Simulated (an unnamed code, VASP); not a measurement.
## InSb: VASP beside the unnamed code

```
CELL_PARAMETERS angstrom
3.85555 -0.41259 -0.41259
-0.41259 3.85555 -0.41259
-0.41259 -0.41259 3.85555
ATOMIC_POSITIONS crystal
In 0.00000 0.00000 0.00000
Sb 0.50000 0.50000 0.50000
```

Alike in both runs: task single point; functional PBE; dispersion D3(BJ); k mesh 14 × 14 × 14; occupations gaussian, width 0.15 eV; no spin polarisation.

|  | VASP | unnamed code |
| --- | --- | --- |
| version | VASP 6.6.1 | unnamed code |
| potentials or method | VASP PAW PBE potentials, release 64 (In_d, Sb) | scalar-relativistic, plane waves, PAW |
| plane-wave cutoff (eV) | 520 | 420 |
| valence electrons in the cell | 18 | 28 |

```tsv
	VASP	unnamed code	unnamed code less VASP
gap on the k mesh at the Fermi level (eV)	none	none	-
pressure (GPa)	7.1	7.1	+0.07
traceless stress, the component that is largest in VASP (GPa)	11.05	11.09	+0.039
```

A gap of «none» marks a metal or a gap that the smearing closes. VASP's potentials hold 18 valence electrons a cell and the unnamed code's 28, so a difference there can come from the potentials and not from the codes.

Spin-orbit coupling is off throughout.

How long it took:

- unnamed code: 13 s of wall time on 1 thread of an Intel Xeon at 2.7 GHz, started by `dft run input.yaml --threads 1 --pin off --max-ram 2560MiB --backend cpu --events-out ev --progress --plain --runs-dir out`.

Each time is that of a single run on a shared host, so it is rough. A run may also have computed things that aren't shown. The unnamed code was a development build.
